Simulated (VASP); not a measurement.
# Au (Fm-3m) in VASP: single point with r2SCAN

Aim: the single point of Au with r2SCAN.

Program: VASP 6.6.1. These are calculated values, not measurements. Logs are shortened: lines on timing, memory, paths and dates and some standing lists are left out, and cuts for length are marked.

## 1. The cell of the first run

The structure is cubic, space group Fm-3m (No. 225). The conventional cell has a = 4.124 Å, b = 4.124 Å, c = 4.124 Å, α = 90.00°, β = 90.00°, γ = 90.00°. Within 3.8 Å of Au (site symmetry m-3m) lie 12 Au at 2.92 Å.

## 2. Single point, r2SCAN

File POSCAR:

```
Au
1.0
   -6.1865695243      6.1865695243      0.0000000000
   -6.1865695243      0.0000000000      6.1865695243
    0.0000000000      6.1865695243      6.1865695243
Au
27
Direct
    0.0000000000      0.0000000000      0.0000000000
    0.3333333333      0.0000000000      0.0000000000
    0.0000000000      0.3333333333      0.0000000000
    0.0000000000      0.0000000000      0.3333333333
    0.6666666667      0.0000000000      0.0000000000
    0.3333333333      0.3333333333      0.0000000000
    0.3333333333      0.0000000000      0.3333333333
    0.0000000000      0.6666666667      0.0000000000
    0.0000000000      0.3333333333      0.3333333333
    0.0000000000      0.0000000000      0.6666666667
    0.6666666667      0.3333333333      0.0000000000
    0.6666666667      0.0000000000      0.3333333333
    0.3333333333      0.6666666667      0.0000000000
    0.3333333333      0.3333333333      0.3333333333
    0.3333333333      0.0000000000      0.6666666667
    0.0000000000      0.6666666667      0.3333333333
    0.0000000000      0.3333333333      0.6666666667
    0.6666666667      0.6666666667      0.0000000000
    0.6666666667      0.3333333333      0.3333333333
    0.6666666667      0.0000000000      0.6666666667
    0.3333333333      0.6666666667      0.3333333333
    0.3333333333      0.3333333333      0.6666666667
    0.0000000000      0.6666666667      0.6666666667
    0.6666666667      0.6666666667      0.3333333333
    0.6666666667      0.3333333333      0.6666666667
    0.3333333333      0.6666666667      0.6666666667
    0.6666666667      0.6666666667      0.6666666667
```

File INCAR.step1:

```
SYSTEM = Au
  PREC = Accurate
  ENCUT = 520
  ISMEAR = 0
  SIGMA = 0.1
  LREAL = Auto
  LASPH = .TRUE.
  NELM = 80
  NBANDS = 168
  GGA = PE
  ALGO = Normal
  EDIFF = 1E-4
  LWAVE = .TRUE.
  LCHARG = .FALSE.
  LUSENCCL = .FALSE.
```

File INCAR.step2:

```
SYSTEM = Au
  PREC = Accurate
  ENCUT = 520
  EDIFF = 1E-6
  ISMEAR = 0
  SIGMA = 0.1
  LREAL = Auto
  LASPH = .TRUE.
  NELM = 80
  ALGO = Normal
  ISIF = 2
  LWAVE = .FALSE.
  LCHARG = .FALSE.
  METAGGA = R2SCAN
  LMIXTAU = .TRUE.
  NBANDS = 168
  ISTART = 1
  LUSENCCL = .FALSE.
```

File KPOINTS:

```
regular mesh
0
G
  4 4 4
  0 0 0
```

Potentials or basis: VASP PAW PBE potentials, release 64 (Au).

The run is started by

```sh
> cat potpaw_PBE.64/Au/POTCAR > POTCAR
> cp INCAR.step1 INCAR
> mpirun -np 1 vasp_std > vasp.out
> cp INCAR.step2 INCAR
> mpirun -np 1 vasp_std > vasp.out
```

OUTCAR:

```text
SYSTEM = Au
   PREC = Accurate
   ENCUT = 520
   EDIFF = 1E-6
   ISMEAR = 0
   LREAL = Auto
   LASPH = .TRUE.
   NELM = 80
   ISIF = 2
   METAGGA = R2SCAN
   ISTART = 1

 ion  position               nearest neighbor table
   1  0.000  0.000  0.000-   2 2.92   3 2.92   4 2.92   5 2.92   8 2.92  10 2.92  11 2.92  12 2.92
                            13 2.92  15 2.92  16 2.92  17 2.92
   2  0.333  0.000  0.000-   1 2.92   3 2.92   4 2.92   6 2.92   7 2.92  13 2.92  15 2.92  21 2.92
                            22 2.92  18 2.92  20 2.92   5 2.92
   3  0.000  0.333  0.000-   1 2.92   2 2.92   4 2.92   6 2.92   9 2.92  11 2.92  17 2.92  19 2.92
                            22 2.92  18 2.92  23 2.92   8 2.92
   4  0.000  0.000  0.333-   1 2.92   2 2.92   3 2.92   7 2.92   9 2.92  12 2.92  16 2.92  19 2.92
                            21 2.92  20 2.92  23 2.92  10 2.92
   5  0.667  0.000  0.000-   1 2.92   8 2.92  10 2.92  11 2.92  12 2.92  18 2.92  20 2.92  24 2.92
                            25 2.92   6 2.92   7 2.92   2 2.92
   6  0.333  0.333  0.000-   2 2.92   3 2.92   7 2.92   9 2.92  14 2.92  22 2.92   8 2.92   5 2.92
                            25 2.92  26 2.92  11 2.92  13 2.92
   7  0.333  0.000  0.333-   2 2.92   4 2.92   6 2.92   9 2.92  14 2.92  21 2.92   5 2.92  10 2.92
                            24 2.92  26 2.92  15 2.92  12 2.92
   8  0.000  0.667  0.000-   1 2.92   5 2.92  10 2.92  13 2.92  16 2.92  18 2.92  23 2.92  24 2.92
                            26 2.92   9 2.92   6 2.92   3 2.92
   9  0.000  0.333  0.333-   3 2.92   4 2.92   6 2.92   7 2.92  14 2.92  19 2.92   8 2.92  10 2.92
                            24 2.92  25 2.92  17 2.92  16 2.92
  10  0.000  0.000  0.667-   1 2.92   5 2.92   8 2.92  15 2.92  17 2.92  20 2.92  23 2.92  25 2.92
                            26 2.92   7 2.92   9 2.92   4 2.92
  11  0.667  0.333  0.000-   1 2.92   3 2.92   5 2.92  12 2.92  17 2.92  19 2.92  25 2.92  14 2.92
                            27 2.92   6 2.92  13 2.92  18 2.92
[... 36 lines left out ...]
  Lattice vectors:

 A1 = (  -6.1865695243,   6.1865695243,   0.0000000000)
 A2 = (  -6.1865695243,   0.0000000000,   6.1865695243)
 A3 = (   0.0000000000,   6.1865695243,   6.1865695243)

Analysis of symmetry for initial positions (statically):
=====================================================================
 Subroutine PRICEL returns following result:

  LATTYP: Found a face centered cubic cell.
 ALAT       =     4.1243796825

  Lattice vectors:

 A1 = (  -2.0621898412,   2.0621898412,   0.0000000000)
 A2 = (  -2.0621898412,   0.0000000000,   2.0621898412)
 A3 = (   0.0000000000,   2.0621898412,   2.0621898412)

  27 primitive cells build up your supercell.

 Routine SETGRP: Setting up the symmetry group for a
 face centered cubic supercell.

 Subroutine GETGRP returns: Found 48 space group operations
 (whereof 48 operations were pure point group operations)
 out of a pool of 48 trial point group operations.

The static configuration has the point symmetry O_h .

Analysis of symmetry for dynamics (positions and initial velocities):
=====================================================================
 Subroutine PRICEL returns following result:

  LATTYP: Found a face centered cubic cell.
 ALAT       =     4.1243796825

  Lattice vectors:

 A1 = (  -2.0621898412,   2.0621898412,   0.0000000000)
 A2 = (  -2.0621898412,   0.0000000000,   2.0621898412)
 A3 = (   0.0000000000,   2.0621898412,   2.0621898412)

  27 primitive cells build up your supercell.

 Routine SETGRP: Setting up the symmetry group for a
 face centered cubic supercell.

 Subroutine GETGRP returns: Found 48 space group operations
 (whereof 48 operations were pure point group operations)
 out of a pool of 48 trial point group operations.

The dynamic configuration has the point symmetry O_h .

 Subroutine INISYM returns: Found 48 space group operations
 (whereof 48 operations are pure point group operations),
 and found    27 'primitive' translations

----------------------------------------------------------------------------------------

                                     Primitive cell

  volume of cell :      17.5394

  direct lattice vectors                    reciprocal lattice vectors
    -2.062189841  2.062189841  0.000000000    -0.242460704  0.242460704 -0.242460704
    -2.062189841  0.000000000  2.062189841    -0.242460704 -0.242460704  0.242460704
     0.000000000  2.062189841  2.062189841     0.242460704  0.242460704  0.242460704

  length of vectors
     2.916376842  2.916376842  2.916376842     0.419954258  0.419954258  0.419954258

  position of ions in fractional coordinates (direct lattice)
     0.000000000  0.000000000  0.000000000

  ion indices of the primitive-cell ions
   primitive index   ion index
                 1           1

----------------------------------------------------------------------------------------

 KPOINTS: regular mesh

Automatic generation of k-mesh.
 Grid dimensions read from file:
 generate k-points for:    4    4    4

 Generating k-lattice:

  Cartesian coordinates                     Fractional coordinates (reciprocal lattice)
    -0.020205059  0.020205059 -0.020205059     0.250000000  0.000000000  0.000000000
    -0.020205059 -0.020205059  0.020205059     0.000000000  0.250000000  0.000000000
     0.020205059  0.020205059  0.020205059     0.000000000  0.000000000  0.250000000

  Length of vectors
     0.034996188  0.034996188  0.034996188

  Shift w.r.t. Gamma in fractional coordinates (k-lattice)
     0.000000000  0.000000000  0.000000000

 Subroutine IBZKPT returns following result:
 ===========================================

 Found      8 irreducible k-points:

 Following reciprocal coordinates:
            Coordinates               Weight
  0.000000  0.000000  0.000000      1.000000
  0.250000  0.000000  0.000000      8.000000
  0.500000  0.000000  0.000000      4.000000
  0.250000  0.250000  0.000000      6.000000
  0.500000  0.250000  0.000000     24.000000
 -0.250000  0.250000  0.000000     12.000000
  0.500000  0.500000  0.000000      3.000000
 -0.250000  0.500000  0.250000      6.000000
   k-points           NKPTS =      8   k-points in BZ     NKDIM =      8   number of bands    NBANDS=    168
   number of dos      NEDOS =    301   number of ions     NIONS =     27
   total plane-waves  NPLWV = 343000
   dimension x,y,z NGX =    70 NGY =   70 NGZ =   70
   dimension x,y,z NGXF=   140 NGYF=  140 NGZF=  140
   ions per type =              27
   NGX,Y,Z   is equivalent  to a cutoff of  13.30, 13.30, 13.30 a.u.
   NGXF,Y,Z  is equivalent  to a cutoff of  26.60, 26.60, 26.60 a.u.
 SYSTEM =  Au
   PREC   = accura    normal or accurate (medium, high low for compatibility)
   ISTART =      1    job   : 0-new  1-cont  2-samecut
   ICHARG =      0    charge: 1-file 2-atom 10-const
   ISPIN  =      1    spin polarized calculation?
   LNONCOLLINEAR =      F non collinear calculations
   LSORBIT =      F    spin-orbit coupling
   LASPH  =      T    aspherical Exc in radial PAW
   ENCUT  =  520.0 eV  38.22 Ry    6.18 a.u.  16.27 16.27 16.27*2*pi/ulx,y,z
   NELM   =     80;   NELMIN=  2; NELMDL=  0     # of ELM steps
   EDIFF  = 0.1E-05   stopping-criterion for ELM
   LREAL  =      T    real-space projection
   EDIFFG = 0.1E-04   stopping-criterion for IOM
   NSW    =      0    number of steps for IOM
   IBRION =     -1    ionic relax: 0-MD 1-quasi-New 2-CG
   NFREE  =      0    steps in history (QN), initial steepest desc. (CG)
   ISIF   =      2    stress and relaxation
   ISYM   =      2    0-nonsym 1-usesym 2-fastsym
   POTIM  = 0.5000    time-step for ionic-motion
   TEBEG  =    0.0;   TEEND  =   0.0 temperature during run
   PSTRESS=    0.0 pullay stress
   NELECT =     297.0000    total number of electrons
   NUPDOWN=      -1.0000    fix difference up-down
   EMIN   =  10.00;   EMAX   =-10.00  energy-range for DOS
   EFERMI =   0.00;   METHOD = LEGACY
   ISMEAR =     0;   SIGMA  =   0.10  broadening in eV -4-tet -1-fermi 0-gaus
   EFERMI_NEDOS =   21; number of points for ismear=-14 and -15
   IALGO  =     38    algorithm
   IMIX   =      4    mixing-type and parameters
     AMIX     =   0.40;   BMIX     =  1.00
     AMIX_MAG =   1.60;   BMIX_MAG =  1.00
  volume/ion in A,a.u.               =      17.54       118.36
  Fermi-wavevector in a.u.,A,eV,Ry     =   1.401308  2.648089 26.717291  1.963665
  Thomas-Fermi vector in A             =   2.524183
   LORBIT       =      0    0 simple, 1 ext, 2 COOP (PROOUT), +10 PAW based schemes
   METAGGA = R2SCAN    functional components
   LHFCALC =     F    Hartree Fock is set to
   AEXX    =    0.0000 exact exchange contribution
   IVDW    =     0    specifies the selected vdW correction
   LEPSILON=     F    determine dielectric tensor
   LRPA    =     F    only Hartree local field effects (RPA)
 non-spin polarized calculation
 Gauss-broadening in eV      SIGMA  =   0.10
  energy-cutoff  :      520.00
  volume of cell :      473.57
 maximum number of plane-waves:     12776
 NGX is ok and might be reduce to    70

 number of electron     297.0000006 magnetization

 Free energy of the ion-electron system (eV)
  ---------------------------------------------------
  ext. energy  EPLUGINS =         0.00000000
  ---------------------------------------------------
  free energy    TOTEN  =     -1365.85739640 eV

  energy without entropy =    -1365.81418772  energy(sigma->0) =    -1365.83579206

 E-fermi :   8.8218     XC(G=0): -13.4238

 val. band max:        8.7081601424   @ k =   0.5000   0.5000   0.0000
 cond. band min:       8.8684433340   @ k =   0.5000   0.2500   0.0000
 fundamental gap:      0.1602831916
 Fermi energy:         8.8217931387

 k-point     1 :       0.0000    0.0000    0.0000
  band No.  band energies     occupation
      1      -0.9238      2.00000
      2       1.4192      2.00000
      3       1.4192      2.00000
      4       1.4192      2.00000
      5       1.4192      2.00000
      6       1.4192      2.00000
[... 1293 lines left out ...]
    159      10.8501      0.00000
    160      11.2164      0.00000
 [bands above 160 left out]

------------------------ aborting loop because EDIFF is reached ----------------------------------------

  FORCE on cell =-STRESS in cart. coord.  units (eV):
  Direction    XX          YY          ZZ          XY          YZ          ZX
  --------------------------------------------------------------------------------------
  -------------------------------------------------------------------------------------
  Total        1.4230227      1.4230227      1.4230227      0.0000000     -0.0000000     -0.0000000
  in kB        4.8144061      4.8144061      4.8144061      0.0000000     -0.0000000     -0.0000000
  external PRESSURE =       4.8144061 kB  Pullay stress =       0.0000000 kB

 VOLUME and BASIS-vectors are now :
 -----------------------------------------------------------------------------
  energy-cutoff  :      520.00
  volume of cell :      473.57
      direct lattice vectors                 reciprocal lattice vectors
    -6.186569524  6.186569524  0.000000000    -0.080820235  0.080820235 -0.080820235
    -6.186569524  0.000000000  6.186569524    -0.080820235 -0.080820235  0.080820235
     0.000000000  6.186569524  6.186569524     0.080820235  0.080820235  0.080820235

 POSITION                                       TOTAL-FORCE (eV/Angst)
 -----------------------------------------------------------------------------------
      0.00000      0.00000      0.00000         0.000000      0.000000     -0.000000
     -2.06219      2.06219      0.00000        -0.000000     -0.000000     -0.000000
     -2.06219      0.00000      2.06219         0.000000     -0.000000      0.000000
      0.00000      2.06219      2.06219         0.000000     -0.000000     -0.000000
     -4.12438      4.12438      0.00000         0.000000     -0.000000      0.000000
     -4.12438      2.06219      2.06219         0.000000     -0.000000      0.000000
[... 19 lines left out ...]
     -6.18657      6.18657      8.24876         0.000000      0.000000     -0.000000
     -8.24876      8.24876      8.24876         0.000000      0.000000      0.000000
 -----------------------------------------------------------------------------------
    total drift:                               -0.000000     -0.000000     -0.000000

  FREE ENERGIE OF THE ION-ELECTRON SYSTEM (eV)
  ---------------------------------------------------
  free  energy   TOTEN  =     -1365.8573963992 eV

  energy  without entropy=    -1365.8141877198  energy(sigma->0) =    -1365.83579206
```

It took 7.5 min on 1 × NVIDIA H100 80GB with 1 thread of AMD EPYC 7R13 (Zen 3), shared host; peak memory 1.9 GiB.

Results:

- Free energy: -1365.8574 eV
- Pressure: 0.5 GPa
- Band gap on the k mesh: zero (an odd number of electrons rules out a gap without spin polarisation)

Caveat: the PAW data sets were made with another functional, which shifts forces and pressure a little; spin-orbit coupling is left out, which moves the levels of the heavy elements.

The gap in the log of VASP goes by the Fermi energy; the results here count the filled bands.